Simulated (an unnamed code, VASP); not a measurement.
NiO: VASP beside the unnamed code

POSCAR

```
NiO
1.0
    0.0000000000      2.0859016414      2.0859016414
    2.0859016414      0.0000000000      2.0859016414
    2.0859016414      2.0859016414      0.0000000000
Ni O
1 1
Direct
    0.0000000000      0.0000000000      0.0000000000
    0.5000000000      0.5000000000      0.5000000000
```

The input INCAR.step1:

```
SYSTEM = NiO
PREC = Accurate ; ENCUT = 520
EDIFF = 1E-5 ; ISMEAR = -1
SIGMA = 0.05 ; LREAL = .FALSE.
LASPH = .TRUE. ; NELM = 150
ALGO = Normal ; ISIF = 2
LWAVE = .TRUE. ; ISPIN = 2
MAGMOM = 1 0 ; LORBIT = 11
LMAXMIX = 4 ; NBANDS = 19
GGA = PE ; KPAR = 4
```

INCAR.step2

```
SYSTEM = NiO
PREC = Accurate ; ENCUT = 520
EDIFF = 1E-6 ; ISMEAR = -1
SIGMA = 0.05 ; LREAL = .FALSE.
LASPH = .TRUE. ; NELM = 150
ALGO = Normal ; ISIF = 2
LWAVE = .FALSE. ; LCHARG = .TRUE.
ISPIN = 2 ; MAGMOM = 1 0
LORBIT = 11 ; LMAXMIX = 4
GGA = PE ; LHFCALC = .TRUE.
AEXX = 0.25 ; PRECFOCK = Normal
LVHAR = .TRUE. ; NBANDS = 19
ISTART = 1 ; KPAR = 4
```

The input KPOINTS:

```
regular mesh
0
G
  8 8 8
  0 0 0
```

File input:

```
crystal:
  lattice:
    - [0.0, 2.0859016414, 2.0859016414]
    - [2.0859016414, 0.0, 2.0859016414]
    - [2.0859016414, 2.0859016414, 0.0]
  atoms:
    - { symbol: Ni, position: [0.0, 0.0, 0.0], spin: 1.0 }
    - { symbol: O, position: [0.5, 0.5, 0.5] }
hamiltonian:
  xc: pbe0
  pseudopotentials: { kind: paw }
magnetization:
  spin_polarized: true
kpoints:
  mp_grid: { grid: [8, 8, 8] }
scf:
  occupations: { method: fermi_dirac, width: 0.05 }
output:
  forces: true
  stress: true
  eigenvalues: true
  write_density: true
  write_potential: true
  elf: true
  volumetric_format: npy
```

Alike in both runs: task single point; functional PBE0; k mesh 8 × 8 × 8; occupations fermi-dirac, width 0.05 eV; collinear spin.

|  | VASP | unnamed code |
| --- | --- | --- |
| version | VASP 6.6.1 | unnamed code |
| potentials or method | VASP PAW PBE potentials, release 64 (Ni, O) | unnamed-code PAW |
| plane-wave cutoff (eV) | 520 | 420 |
| valence electrons in the cell | 16 | 24 |

VASP gave:

| Quantity | Value |
| --- | --- |
| gap on the k mesh at the Fermi level (eV) | 3.73 |
| least direct gap on the mesh (eV) | 4.87 |
| pressure (GPa) | 3.7 |
| net moment per atom (μB) | 1.00 |
| size of the moment on the site where the two differ most (μB) | 1.74 |

Which values does the unnamed code return?

gap on the k mesh at the Fermi level (eV): 3.79; least direct gap on the mesh (eV): 4.93; pressure (GPa): 3.3; net moment per atom (μB): 1.00; size of the moment on the site where the two differ most (μB): 1.73.

Site moments also hang on the region over which each program counts them. The functional is the same, so the differences come from potentials, cutoffs and numerics. VASP's potentials hold 16 valence electrons a cell and the unnamed code's 24, so a difference there can come from the potentials and not from the codes.

Noted on the unnamed code's run: the magnetic or orbital state may not be the lowest.

Run times:

|  | VASP | unnamed code |
| --- | --- | --- |
| wall time | not given | 36 s |
| run on | 4 cores (one MPI rank each) | 2 threads |
| processor | Intel Xeon Platinum 8259CL (Skylake/Cascade Lake) | AMD EPYC 7R13 (Zen 3) |
| GPUs | none | 1 NVIDIA H100 GPU |
| launch command | `mpirun -np 4 vasp_std > vasp.out` | not recorded |

Each time is that of a single run on a shared host, so it is rough. A time includes anything else that the run computed. The unnamed code was a development build. These times show the scale of the cost.
